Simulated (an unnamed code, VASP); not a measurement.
# AgI in VASP and in the unnamed code

Contents of INCAR:

```
PREC = Accurate
ENCUT = 500
EDIFF = 1E-6
ISMEAR = 0
SIGMA = 0.02
LREAL = F
LASPH = T
NELM = 120
ALGO = Normal
ISIF = 2
LWAVE = F
LCHARG = F
GGA = PE
NBANDS = 16
GGA_COMPAT = F
```

The input KPOINTS:

```
regular mesh
0
Gamma
  8 8 8
```

The input POSCAR:

```
AgI
1.0
    0.0000000000      3.3912047000      3.3912047000
    3.3912047000      0.0000000000      3.3912047000
    3.3912047000      3.3912047000      0.0000000000
Ag I
1 1
Direct
    0.0000000000      0.0000000000      0.0000000000
    0.7500000000      0.7500000000      0.7500000000
```

Input for the unnamed code:

```yaml
crystal:
  lattice:
    - [0.0, 3.3912047, 3.3912047]
    - [3.3912047, 0.0, 3.3912047]
    - [3.3912047, 3.3912047, 0.0]
  atoms:
    - { symbol: Ag, position: [0.0, 0.0, 0.0] }
    - { symbol: I, position: [0.75, 0.75, 0.75] }
basis:
  ecutwfc: 420
kpoints:
  mp_grid: { grid: [8, 8, 8] }
hamiltonian:
  xc: pbe
scf:
  occupations: { method: gaussian, width: 0.02 }
output:
  forces: true
  stress: true
  eigenvalues: true
```

Alike in both runs: task single point; functional PBE; k mesh 8 × 8 × 8; occupations gaussian, width 0.02 eV; no spin polarisation.

```csv
,VASP,unnamed code
version,VASP 6.6.1,unnamed code
potentials or method,"VASP PAW PBE potentials, release 64 (Ag, I)","scalar-relativistic, plane waves, PAW"
plane-wave cutoff (eV),500,420
valence electrons in the cell,18,36
```

|  | VASP | unnamed code | unnamed code less VASP |
| --- | --- | --- | --- |
| gap on the k mesh at the Fermi level (eV) | 1.35 | 1.35 | -0.002 |
| least direct gap on the mesh (eV) | 1.35 | 1.35 | -0.002 |
| pressure (GPa) | -1.5 | -1.5 | +0.03 |

VASP's potentials hold 18 valence electrons a cell and the unnamed code's 36, so a difference there can come from the potentials and not from the codes.

Spin-orbit coupling is off throughout.
